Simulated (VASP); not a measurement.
Input of a VASP 6.6.1 run:

INCAR

```
ALGO = Normal
EDIFF = 1E-7
ENCUT = 520
GGA = PE
ISIF = 2
ISMEAR = 0
KPAR = 2
LASPH = T
LCHARG = T
LREAL = Auto
LVHAR = T
LWAVE = F
NBANDS = 128
NELM = 80
PREC = Accurate
SIGMA = 0.1
```

KPOINTS

```
k-points
0
Gamma
  3 3 3
```

POSCAR

```
W16N
1.0
    6.3200000000      0.0000000000      0.0000000000
    0.0000000000      6.3200000000      0.0000000000
    0.0000000000      0.0000000000      6.3200000000
W N
16 1
Direct
    0.0070568038     -0.0003547468     -0.0456808544
    0.5070938291     -0.0003351266     -0.0013814873
    0.0071387658      0.4996637658     -0.0013561709
    0.0070914557     -0.0003528481      0.5453216772
    0.2571455696      0.2496916139      0.2497867089
    0.5070636076      0.4996384494      0.0050139241
    0.5071473101     -0.0003382911      0.5010172468
    0.7570452532      0.2497036392      0.2497606013
    0.0070607595      0.4996642405      0.5009944620
    0.2571514241      0.7495982595      0.2497890823
    0.2659344937      0.2585177215      0.7497392405
    0.5071159810      0.4996381329      0.4945134494
    0.7570055380      0.7495718354      0.2497602848
    0.7482166139      0.2585368671      0.7497908228
    0.2659476266      0.7407810127      0.7497420886
    0.7481925633      0.7407537975      0.7497900316
    0.0070712025     -0.0003925633      0.2498064873
```

Potentials or basis: VASP PAW PBE potentials, release 64 (W_sv, N).

The run is started by

```console
$ cat potpaw_PBE.64/W_sv/POTCAR potpaw_PBE.64/N/POTCAR > POTCAR
$ mpirun -np 2 vasp_std > vasp.out
```

(1) What does it give for the pressure?

(2) Estimate the largest force.

(3) Estimate the band gap on the k mesh.

Answers

(1) 18.3 GPa.

(2) 0.102 eV/Å.

(3) zero (an odd number of electrons rules out a gap without spin polarisation).

Caveat: spin-orbit coupling is left out, which moves the levels of the heavy elements.

The PBE single point behind this (17 atoms in its input) took 5.1 min (wall time) on 2 MPI ranks of Intel Xeon Platinum 8488C (Sapphire Rapids). The host was shared with other jobs.
